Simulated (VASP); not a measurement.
# Ga4As3N (P4/mmm) in VASP: relaxation of cell and atoms with PBE

Aim: the relaxation of cell and atoms of Ga4As3N with PBE.

Program: VASP 6.6.1. These are calculated values, not measurements. Logs are shortened: lines on timing, memory, paths and dates and some standing lists are left out, and cuts for length are marked.

**1. The cell of the first run**

The structure is tetragonal, space group P4/mmm (No. 123). Conventional cell: a = 3.640 Å, b = 3.640 Å, c = 10.989 Å, α = 90.00°, β = 90.00°, γ = 90.00°. Within 2.7 Å of Ga (site symmetry 4mm) lie 1 N at 1.94 Å and 4 As at 2.65 Å. Ga (site symmetry 4/mmm) has 6 As at 2.57 to 2.93 Å within 3.4 Å. Ga (site symmetry 4/mmm) has 2 As at 2.56 Å and 4 N at 2.57 Å and 8 Ga at 3.23 Å within 3.4 Å. Within 3.4 Å of As (site symmetry 4mm) lie 6 Ga at 2.56 to 2.93 Å. As (site symmetry 4/mmm) has 4 Ga at 2.57 Å within 3.4 Å. N (site symmetry 4/mmm) has 6 Ga at 1.94 to 2.57 Å within 2.6 Å.

**2. Relaxation of cell and atoms, PBE**

Contents of INCAR:

```
SYSTEM = Ga4As3N
  PREC = Accurate
  ENCUT = 600
  EDIFF = 1E-6
  ISMEAR = 0
  SIGMA = 0.1
  LREAL = .False.
  LASPH = .True.
  NELM = 60
  ALGO = Normal
  ISIF = 3
  LWAVE = .False.
  LCHARG = .False.
  GGA = PE
  IBRION = 2
  NSW = 100
  EDIFFG = -0.01
```

Contents of KPOINTS:

```
Automatic mesh
0
Gamma
  10 10 4
  0 0 0
```

Contents of POSCAR:

```
Ga4As3N
1.0
    3.6403523705      0.0000000000      0.0000000000
    0.0000000000      3.6403523705      0.0000000000
    0.0000000000      0.0000000000     10.9888582389
Ga As N
4 3 1
Direct
    0.0000000000      0.0000000000      0.1769128373
    0.5000000000      0.5000000000      0.5000000000
    0.0000000000      0.0000000000      0.8230871627
    0.5000000000      0.5000000000      0.0000000000
    0.5000000000      0.5000000000      0.2331773105
    0.0000000000      0.0000000000      0.5000000000
    0.5000000000      0.5000000000      0.7668226895
    0.0000000000      0.0000000000      0.0000000000
```

Potentials or basis: VASP PAW PBE potentials, release 64 (Ga_d, As, N).

On the command line:

```console
cat potpaw_PBE.64/Ga_d/POTCAR potpaw_PBE.64/As/POTCAR potpaw_PBE.64/N/POTCAR > POTCAR
mpirun -np 1 vasp_std > vasp.out
```

OUTCAR:

```text
SYSTEM = Ga4As3N
   PREC = Accurate
   ENCUT = 600
   EDIFF = 1E-6
   ISMEAR = 0
   LREAL = .False.
   LASPH = .True.
   NELM = 60
   ISIF = 3
   GGA = PE
   IBRION = 2
   NSW = 100
   EDIFFG = -0.01

 ion  position               nearest neighbor table
   1  0.000  0.000  0.177-   8 1.94   5 2.65   5 2.65   5 2.65   5 2.65
   2  0.500  0.500  0.500-   6 2.57   6 2.57   6 2.57   6 2.57
   3  0.000  0.000  0.823-   8 1.94   7 2.65   7 2.65   7 2.65   7 2.65
   4  0.500  0.500  0.000-   5 2.56   7 2.56
   5  0.500  0.500  0.233-   4 2.56   1 2.65   1 2.65   1 2.65   1 2.65
   6  0.000  0.000  0.500-   2 2.57   2 2.57   2 2.57   2 2.57
   7  0.500  0.500  0.767-   4 2.56   3 2.65   3 2.65   3 2.65   3 2.65
   8  0.000  0.000  0.000-   1 1.94   3 1.94

  LATTYP: Found a simple tetragonal cell.
 ALAT       =     3.6403523705
 C/A-ratio  =     3.0186248804

  Lattice vectors:

 A1 = (   3.6403523705,   0.0000000000,   0.0000000000)
 A2 = (   0.0000000000,   3.6403523705,   0.0000000000)
 A3 = (   0.0000000000,   0.0000000000,  10.9888582389)

Analysis of symmetry for initial positions (statically):
=====================================================================
 Subroutine PRICEL returns:
 Original cell was already a primitive cell.

 Routine SETGRP: Setting up the symmetry group for a
 simple tetragonal supercell.

 Subroutine GETGRP returns: Found 16 space group operations
 (whereof 16 operations were pure point group operations)
 out of a pool of 16 trial point group operations.

The static configuration has the point symmetry D_4h.

Analysis of symmetry for dynamics (positions and initial velocities):
=====================================================================
 Subroutine PRICEL returns:
 Original cell was already a primitive cell.

 Routine SETGRP: Setting up the symmetry group for a
 simple tetragonal supercell.

 Subroutine GETGRP returns: Found 16 space group operations
 (whereof 16 operations were pure point group operations)
 out of a pool of 16 trial point group operations.

The dynamic configuration has the point symmetry D_4h.

 Subroutine INISYM returns: Found 16 space group operations
 (whereof 16 operations are pure point group operations),
 and found     1 'primitive' translations

----------------------------------------------------------------------------------------

                                     Primitive cell

  volume of cell :     145.6262

  direct lattice vectors                    reciprocal lattice vectors
     3.640352371  0.000000000  0.000000000     0.274698682  0.000000000  0.000000000
     0.000000000  3.640352371  0.000000000     0.000000000  0.274698682  0.000000000
     0.000000000  0.000000000 10.988858239     0.000000000  0.000000000  0.091001265

  length of vectors
     3.640352371  3.640352371 10.988858239     0.274698682  0.274698682  0.091001265

  position of ions in fractional coordinates (direct lattice)
     0.000000000  0.000000000  0.176912837
     0.500000000  0.500000000  0.500000000
     0.000000000  0.000000000  0.823087163
     0.500000000  0.500000000  0.000000000
     0.500000000  0.500000000  0.233177310
     0.000000000  0.000000000  0.500000000
     0.500000000  0.500000000  0.766822690
     0.000000000  0.000000000  0.000000000

  ion indices of the primitive-cell ions
   primitive index   ion index
                 1           1
                 2           2
                 3           3
                 4           4
                 5           5
                 6           6
                 7           7
                 8           8

----------------------------------------------------------------------------------------

 KPOINTS: Automatic mesh

Automatic generation of k-mesh.
 Grid dimensions read from file:
 generate k-points for:   10   10    4

 Generating k-lattice:

  Cartesian coordinates                     Fractional coordinates (reciprocal lattice)
     0.027469868  0.000000000  0.000000000     0.100000000  0.000000000  0.000000000
     0.000000000  0.027469868  0.000000000     0.000000000  0.100000000  0.000000000
     0.000000000  0.000000000  0.022750316     0.000000000  0.000000000  0.250000000

  Length of vectors
     0.027469868  0.027469868  0.022750316

  Shift w.r.t. Gamma in fractional coordinates (k-lattice)
     0.000000000  0.000000000  0.000000000

 Subroutine IBZKPT returns following result:
 ===========================================

 Found     63 irreducible k-points:

 Following reciprocal coordinates:
            Coordinates               Weight
  0.000000  0.000000  0.000000      1.000000
  0.100000  0.000000  0.000000      4.000000
  0.200000  0.000000  0.000000      4.000000
  0.300000  0.000000  0.000000      4.000000
  0.400000  0.000000  0.000000      4.000000
  0.500000  0.000000  0.000000      2.000000
[... 16 lines left out ...]
  0.100000  0.000000  0.250000      8.000000
  0.200000  0.000000  0.250000      8.000000
 [... further k-points ...]
   k-points           NKPTS =     63   k-points in BZ     NKDIM =     63   number of bands    NBANDS=     43
   number of dos      NEDOS =    301   number of ions     NIONS =      8
   total plane-waves  NPLWV =  81000
   dimension x,y,z NGX =    30 NGY =   30 NGZ =   90
   dimension x,y,z NGXF=    60 NGYF=   60 NGZF=  180
   ions per type =               4   3   1
   NGX,Y,Z   is equivalent  to a cutoff of  13.70, 13.70, 13.62 a.u.
   NGXF,Y,Z  is equivalent  to a cutoff of  27.40, 27.40, 27.23 a.u.
 SYSTEM =  Ga4As3N
   PREC   = accura    normal or accurate (medium, high low for compatibility)
   ISTART =      0    job   : 0-new  1-cont  2-samecut
   ICHARG =      2    charge: 1-file 2-atom 10-const
   ISPIN  =      1    spin polarized calculation?
   LNONCOLLINEAR =      F non collinear calculations
   LSORBIT =      F    spin-orbit coupling
   LASPH  =      T    aspherical Exc in radial PAW
   ENCUT  =  600.0 eV  44.10 Ry    6.64 a.u.   7.27  7.27 21.95*2*pi/ulx,y,z
   NELM   =     60;   NELMIN=  2; NELMDL= -5     # of ELM steps
   EDIFF  = 0.1E-05   stopping-criterion for ELM
   LREAL  =      F    real-space projection
   EDIFFG = -.1E-01   stopping-criterion for IOM
   NSW    =    100    number of steps for IOM
   IBRION =      2    ionic relax: 0-MD 1-quasi-New 2-CG
   NFREE  =      1    steps in history (QN), initial steepest desc. (CG)
   ISIF   =      3    stress and relaxation
   ISYM   =      2    0-nonsym 1-usesym 2-fastsym
   POTIM  = 0.5000    time-step for ionic-motion
   TEBEG  =    0.0;   TEEND  =   0.0 temperature during run
   PSTRESS=    0.0 pullay stress
   NELECT =      72.0000    total number of electrons
   NUPDOWN=      -1.0000    fix difference up-down
   EMIN   =  10.00;   EMAX   =-10.00  energy-range for DOS
   EFERMI =   0.00;   METHOD = LEGACY
   ISMEAR =     0;   SIGMA  =   0.10  broadening in eV -4-tet -1-fermi 0-gaus
   EFERMI_NEDOS =   21; number of points for ismear=-14 and -15
   IALGO  =     38    algorithm
   IMIX   =      4    mixing-type and parameters
     AMIX     =   0.40;   BMIX     =  1.00
     AMIX_MAG =   1.60;   BMIX_MAG =  1.00
  volume/ion in A,a.u.               =      18.20       122.84
  Fermi-wavevector in a.u.,A,eV,Ry     =   1.294511  2.446272 22.800093  1.675760
  Thomas-Fermi vector in A             =   2.426090
   LORBIT       =      0    0 simple, 1 ext, 2 COOP (PROOUT), +10 PAW based schemes
   GGA     = PE    functional components
   LHFCALC =     F    Hartree Fock is set to
   AEXX    =    0.0000 exact exchange contribution
   IVDW    =     0    specifies the selected vdW correction
   LEPSILON=     F    determine dielectric tensor
   LRPA    =     F    only Hartree local field effects (RPA)
 conjugate gradient relaxation of ions
 non-spin polarized calculation
 Gauss-broadening in eV      SIGMA  =   0.10
  energy-cutoff  :      600.00
  volume of cell :      145.63
 maximum number of plane-waves:      4888
 NGX is ok and might be reduce to    30

--------------------------------------- Ionic step        1  -------------------------------------------

 number of electron      71.9999991 magnetization

 Free energy of the ion-electron system (eV)
  ---------------------------------------------------
  ext. energy  EPLUGINS =         0.00000000
  ---------------------------------------------------
  free energy    TOTEN  =       -32.74880881 eV

  energy without entropy =      -32.73333569  energy(sigma->0) =      -32.74107225

------------------------ aborting loop because EDIFF is reached ----------------------------------------

  FORCE on cell =-STRESS in cart. coord.  units (eV):
  Direction    XX          YY          ZZ          XY          YZ          ZX
  --------------------------------------------------------------------------------------
  -------------------------------------------------------------------------------------
  Total        0.2753227      0.2753227     -0.5323003      0.0000000     -0.0000000      0.0000000
  in kB        3.0290971      3.0290971     -5.8563616      0.0000000     -0.0000000      0.0000000
  external PRESSURE =       0.0672775 kB  Pullay stress =       0.0000000 kB
[... 107 lines left out ...]
  FREE ENERGIE OF THE ION-ELECTRON SYSTEM (eV)
  ---------------------------------------------------
  free  energy   TOTEN  =       -32.7515678307 eV

  energy  without entropy=      -32.7360541871  energy(sigma->0) =      -32.74381101

[... ionic steps 4 to 22 ...]

--------------------------------------- Ionic step       23  -------------------------------------------

 number of electron      71.9999990 magnetization

------------------------ aborting loop because EDIFF is reached ----------------------------------------

  FORCE on cell =-STRESS in cart. coord.  units (eV):
  Direction    XX          YY          ZZ          XY          YZ          ZX
  --------------------------------------------------------------------------------------
  -------------------------------------------------------------------------------------
  Total        0.0294953      0.0294953     -0.0261201      0.0000000      0.0000000      0.0000000
  in kB        0.3254157      0.3254157     -0.2881780      0.0000000      0.0000000      0.0000000
  external PRESSURE =       0.1208845 kB  Pullay stress =       0.0000000 kB
[... 69 lines left out ...]
  energy  without entropy=      -32.7372622772  energy(sigma->0) =      -32.74553001

--------------------------------------- Ionic step       25  -------------------------------------------

 number of electron      71.9999987 magnetization

 Free energy of the ion-electron system (eV)
  ---------------------------------------------------
  ext. energy  EPLUGINS =         0.00000000
  ---------------------------------------------------
  free energy    TOTEN  =       -32.75387947 eV

  energy without entropy =      -32.73725724  energy(sigma->0) =      -32.74556835

 E-fermi :   4.9214     XC(G=0): -10.6188

 val. band max:        4.9034603238   @ k =   0.1000   0.0000   0.0000
 cond. band min:       4.9429451258   @ k =   0.1000   0.0000   0.2500
 fundamental gap:      0.0394848020
 Fermi energy:         4.9214322890

 k-point     1 :       0.0000    0.0000    0.0000
  band No.  band energies     occupation
      1     -10.4926      2.00000
      2      -9.9053      2.00000
      3      -9.8000      2.00000
      4      -9.7772      2.00000
      5      -9.7727      2.00000
      6      -9.7688      2.00000
[... 1093 lines left out ...]
     42      10.1186      0.00000
     43      11.1339      0.00000

 [... further k-points ...]
[... 5 lines left out ...]
  --------------------------------------------------------------------------------------
  -------------------------------------------------------------------------------------
  Total       -0.0167135     -0.0167135     -0.0552855      0.0000000      0.0000000      0.0000000
  in kB       -0.1843785     -0.1843785     -0.6098945      0.0000000      0.0000000      0.0000000
  external PRESSURE =      -0.3262172 kB  Pullay stress =       0.0000000 kB
[... 23 lines left out ...]
  FREE ENERGIE OF THE ION-ELECTRON SYSTEM (eV)
  ---------------------------------------------------
  free  energy   TOTEN  =       -32.7538794668 eV

  energy  without entropy=      -32.7372572352  energy(sigma->0) =      -32.74556835

 reached required accuracy - stopping structural energy minimisation
```

Wall time 66 min (1 thread of Intel Xeon Platinum 8488C (Sapphire Rapids), shared host); peak memory 0.59 GiB.

What came out:

| Property | Result |
| --- | --- |
| Free energy | -32.7539 eV |
| Relaxed volume | 18.15 Å³/atom |
| Relaxed cell | a = 3.655 Å, b = 3.655 Å, c = 10.870 Å, α = 90.00°, β = 90.00°, γ = 90.00° |
| Space group after relaxing (to 0.1 Å) | P4/mmm (No. 123) |
| Energy gained by relaxing | 0.6 meV/atom |
| Ionic steps | 25 |
| Pressure after relaxing | 0.0 GPa |
| Largest force after relaxing | 0.007 eV/Å |
| Band gap on the k mesh | zero (bands 36 and 37 overlap by 3.12 eV) |

Forces on the atoms (eV/Å):
```
Ga   0.000  0.000  0.007
Ga   0.000  0.000  0.000
Ga   0.000  0.000 -0.007
Ga   0.000  0.000  0.000
As   0.000  0.000  0.006
As   0.000  0.000  0.000
As   0.000  0.000 -0.006
N    0.000  0.000  0.000
```

The path:
```csv
step,energy change (eV),largest force (eV/Å),pressure (GPa),volume (Å³)
1,0.0000,0.0519,0.01,145.63
2,-0.0022,0.0726,0.05,145.64
3,-0.0028,0.1099,0.08,145.65
4,-0.0038,0.0505,-0.10,145.88
5,-0.0039,0.0170,-0.33,146.02
6,-0.0043,0.0263,-0.16,145.77
7,-0.0044,0.0369,-0.07,145.64
8,-0.0045,0.0339,0.00,145.56
9,-0.0046,0.0333,-0.02,145.54
10,-0.0046,0.0315,0.01,145.50
11,-0.0046,0.0279,0.09,145.41
12,-0.0046,0.0293,-0.03,145.44
13,-0.0046,0.0286,0.04,145.42
14,-0.0047,0.0209,-0.02,145.43
15,-0.0048,0.0159,-0.09,145.44
16,-0.0049,0.0180,0.06,145.31
17,-0.0049,0.0224,-0.01,145.31
18,-0.0049,0.0165,-0.07,145.31
19,-0.0050,0.0214,0.10,145.22
20,-0.0049,0.0240,-0.01,145.23
21,-0.0049,0.0201,0.03,145.22
22,-0.0050,0.0209,0.02,145.22
23,-0.0050,0.0211,0.01,145.22
24,-0.0050,0.0175,0.01,145.22
25,-0.0051,0.0069,-0.03,145.23
```

Final structure:
```
CELL_PARAMETERS angstrom
3.65533 0.00000 0.00000
0.00000 3.65533 0.00000
0.00000 0.00000 10.86959
ATOMIC_POSITIONS crystal
Ga 0.00000 0.00000 0.17907
Ga 0.50000 0.50000 0.50000
Ga 0.00000 0.00000 0.82093
Ga 0.50000 0.50000 0.00000
As 0.50000 0.50000 0.23336
As 0.00000 0.00000 0.50000
As 0.50000 0.50000 0.76664
N 0.00000 0.00000 0.00000
```

Levels at points of the mesh, in eV from the Fermi level:
```
           k point  band 32  band 33  band 34  band 35  band 36  band 37  band 38  band 39  band 40  band 41
(0.00, 0.00, 0.00)    -1.21    -1.04    -1.04    -0.06     0.03     0.04     0.04     0.22     1.44     4.38
(0.50, 0.00, 0.00)    -0.27    -0.24     0.44     0.74     0.91     1.76     2.06     2.83     3.33     3.72
(0.50, 0.50, 0.00)    -4.30    -3.20    -3.04    -2.24    -2.20    -2.20    -1.68     1.15     2.88     3.88
(0.00, 0.00, 0.50)    -1.49    -1.13    -1.13    -0.57    -0.57    -0.18    -0.18     1.30     2.71     4.63
(0.50, 0.00, 0.50)    -1.36    -0.86     0.50     0.66     0.91     1.39     2.31     3.52     3.61     3.88
(0.50, 0.50, 0.50)    -3.77    -3.77    -3.35    -2.39    -2.39    -0.90    -0.69     0.38     0.81     4.46
```

The gap in the log of VASP goes by the Fermi energy; the results here count the filled bands.